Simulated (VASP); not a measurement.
**SnO: single point with PBE+D3(BJ)**

The system is SnO, a slab with vacuum.

```xyz
4
Lattice="3.9480 0.0000 0.0000 0.0000 3.9480 0.0000 0.0000 0.0000 30.6344" Properties=species:S:1:pos:R:3 pbc="T T T"
Sn    3.9474    3.9474   14.2122
Sn    1.9734    1.9734   16.4222
O     3.9474    1.9734   15.3172
O     1.9734    3.9474   15.3172
```

```json
{
 "Program": "VASP 6.6.1",
 "Task": "single point",
 "Functional": "PBE",
 "Dispersion": "D3(BJ)",
 "Potentials or basis": "VASP PAW PBE potentials, release 64 (Sn_d, O)",
 "Cutoff": "520 eV",
 "k mesh": "6 × 6 × 1",
 "Occupations": "gaussian, width 0.02 eV",
 "Spin": "no spin polarisation",
 "Dipole correction": "yes",
 "Further INCAR settings": "ALGO = Normal; EDIFF = 1e-06; NBANDS = 28"
}
```

* Largest force: 0.620 eV/Å
* Band gap on the k mesh: 2.42 eV (least direct gap 2.44 eV)
* Dispersion energy per atom: -0.129 eV

Forces in eV/Å, atoms in the order of the input:
```
Sn   0.000  0.000 -0.620
Sn   0.000  0.000  0.620
O    0.000  0.000  0.000
O    0.000  0.000  0.000
```

Levels at points of the mesh, in eV from the valence-band top:
```
           k point  band 18  band 19  band 20  band 21  band 22  band 23
(0.00, 0.00, 0.00)    -2.15    -2.15    -0.02     2.42     2.61     5.02
(0.50, 0.00, 0.00)    -3.64    -0.55    -0.55     3.28     3.28     5.18
(0.50, 0.50, 0.00)    -1.49    -0.77    -0.77     3.05     3.05     5.22
```

It took 2.1 min on 1 thread of Intel(R) Xeon(R) 6975P-C (Granite Rapids) (shared host), peak memory 0.53 GiB.

Caveat: spin-orbit coupling is left out, which moves the levels of the heavy elements.
